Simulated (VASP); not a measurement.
Wanted: the native input for a VASP 6.6.1 run.

```
Task                   : relaxation of shape and atoms at fixed volume
Functional             : PBE
Potentials or basis    : VASP PAW PBE potentials, release 64 (Li_sv, Rh_pv)
Cutoff                 : 600 eV
k mesh                 : 18 × 18 × 8
Occupations            : gaussian, width 0.1 eV
Spin                   : no spin polarisation
Dipole correction      : no
Further INCAR settings : ALGO = Fast; EDIFF = 1e-06; IBRION = 2; EDIFFG = -0.01; NSW = 50; ISIF = 4
```

The structure of Li2Rh lies in POSCAR:

```
Li2Rh
1.0
    2.6757287806      0.0000000284      0.0000000000
   -1.3378644149      2.3172490834      0.0000000000
    0.0000000000      0.0000000000      6.6970041989
Li Rh
2 1
Direct
    0.3333333333      0.6666666667      0.3044073149
    0.6666666667      0.3333333333      0.6955926851
    0.0000000000      0.0000000000      0.0000000000
```

The input as run:

INCAR

```
SYSTEM = Li2Rh
PREC     = Accurate       ! precision mode
ENCUT    = 600            ! plane-wave cutoff, eV
EDIFF    = 1E-6           ! SCF threshold, eV
ISMEAR   = 0              ! smearing method
SIGMA    = 0.1            ! smearing width, eV
LREAL    = .FALSE.        ! projectors in reciprocal space
LASPH    = .TRUE.         ! aspherical terms in the spheres
NELM     = 80             ! most SCF steps
ALGO     = Fast           ! electronic algorithm
ISIF     = 4              ! what is computed and relaxed
LWAVE    = .FALSE.        ! write WAVECAR
LCHARG   = .FALSE.        ! write CHGCAR
GGA      = PE             ! functional
IBRION   = 2              ! ionic algorithm
NSW      = 50             ! ionic steps
EDIFFG   = -0.01          ! ionic threshold
```

KPOINTS

```
Automatic mesh
0
G
  18 18 8
  0 0 0
```

Potentials or basis: VASP PAW PBE potentials, release 64 (Li_sv, Rh_pv).

The run is started by

```bash
$ cat potpaw_PBE.64/Li_sv/POTCAR potpaw_PBE.64/Rh_pv/POTCAR > POTCAR
$ mpirun -np 1 vasp_std > vasp.out
```

Results of the run:

| Quantity | Value |
| --- | --- |
| Energy gained by relaxing | 1.0 meV/atom |
| Ionic steps | 6 |
| Pressure after relaxing | 3.4 GPa |
| Largest force after relaxing | 0.007 eV/Å |
| Band gap on the k mesh | zero (an odd number of electrons rules out a gap without spin polarisation) |

Caveat: the cutoff is under 1.25 times the usual one of these potentials, so pressure, stress and relaxed cells hold a basis-set (Pulay) error.

It took 20 min on 1 thread of Intel Xeon 8259CL (shared host), peak memory 0.34 GiB.
